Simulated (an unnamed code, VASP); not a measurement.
**One calculation of Be, two programs**

The input INCAR:

```
SYSTEM = Be
PREC     = Accurate       ! precision mode
ENCUT    = 520            ! plane-wave cutoff, eV
EDIFF    = 1E-6           ! SCF threshold, eV
ISMEAR   = 0              ! smearing method
SIGMA    = 0.15           ! smearing width, eV
LREAL    = .False.        ! projectors in reciprocal space
LASPH    = .True.         ! aspherical terms in the spheres
NELM     = 100            ! most SCF steps
ALGO     = Fast           ! electronic algorithm
ISIF     = 2              ! what is computed and relaxed
LWAVE    = .False.        ! write WAVECAR
LCHARG   = .True.         ! write CHGCAR
GGA      = PE             ! functional
IVDW     = 12             ! dispersion correction
LELF     = .True.         ! ELF
LVHAR    = .True.       
NBANDS   = 9              ! bands
```

Contents of KPOINTS:

```
regular mesh
0
Gamma
  24 24 12
  0 0 0
```

Contents of POSCAR:

```
Be
1.0
    2.2141966284      0.0000000000      0.0000000000
   -1.1070983142      1.9175505292      0.0000000000
    0.0000000000      0.0000000000      3.5001053904
Be
2
Direct
    0.2463851520      0.6183237424      0.2500000000
    0.7536148480      0.3816762576      0.7500000000
```

Input for the unnamed code:

```yaml
crystal:
  lattice:
    - [2.2141966284, 0.0, 0.0]
    - [-1.1070983142, 1.9175505292, 0.0]
    - [0.0, 0.0, 3.5001053904]
  atoms:
    - { symbol: Be, position: [0.246385152, 0.6183237424, 0.25] }
    - { symbol: Be, position: [0.753614848, 0.3816762576, 0.75] }
basis:
  ecutwfc: 520.0
kpoints:
  mp_grid: { grid: [24, 24, 12] }
hamiltonian:
  xc: pbe
  dispersion: d3bj
scf:
  occupations: { method: gaussian, width: 0.15 }
output:
  forces: true
  stress: true
  eigenvalues: true
```

Change from the starting cell: mode 4 frozen in at -0.139 Å and mode 5 at -0.093 Å (largest displacements).

Alike in both runs: task single point; functional PBE; dispersion D3(BJ); k mesh 24 × 24 × 12; occupations gaussian, width 0.15 eV; no spin polarisation.

|  | VASP | unnamed code |
| --- | --- | --- |
| version | VASP 6.6.1 | unnamed code |
| potentials or method | VASP PAW PBE potentials, release 64 (Be) | scalar-relativistic, plane waves, PAW |
| plane-wave cutoff (eV) | 520 | 520 |
| valence electrons in the cell | 4 | 4 |

```tsv
	VASP	unnamed code	unnamed code less VASP
gap on the k mesh at the Fermi level (eV)	none	none	-
pressure (GPa)	3.0	2.8	-0.18
traceless stress, the component that is largest in VASP (GPa)	-8.68	-8.65	+0.033
rms of the force components (eV/Å)	0.936	0.936	0.0000
```

Atom by atom the forces differ by 0.000 eV/Å (rms over components). A gap of «none» marks a metal or a gap that the smearing closes.

Time and hardware:

|  | unnamed code | VASP |
| --- | --- | --- |
| wall time | 16 s | not given |
| run on | 1 thread | 1 core |
| processor | Arm Neoverse V1 | Intel Xeon 6975P-C (Granite Rapids) |
| launch command | `dft run input.yaml --threads 1 --pin off --max-ram 2048MiB --backend cpu --events-out ev --progress --plain --runs-dir out` | `mpirun -np 1 vasp_std > vasp.out` |

Each run was timed once on a host shared with other jobs, which can slow it. A run may also have computed things that aren't shown. The unnamed code was a development build.
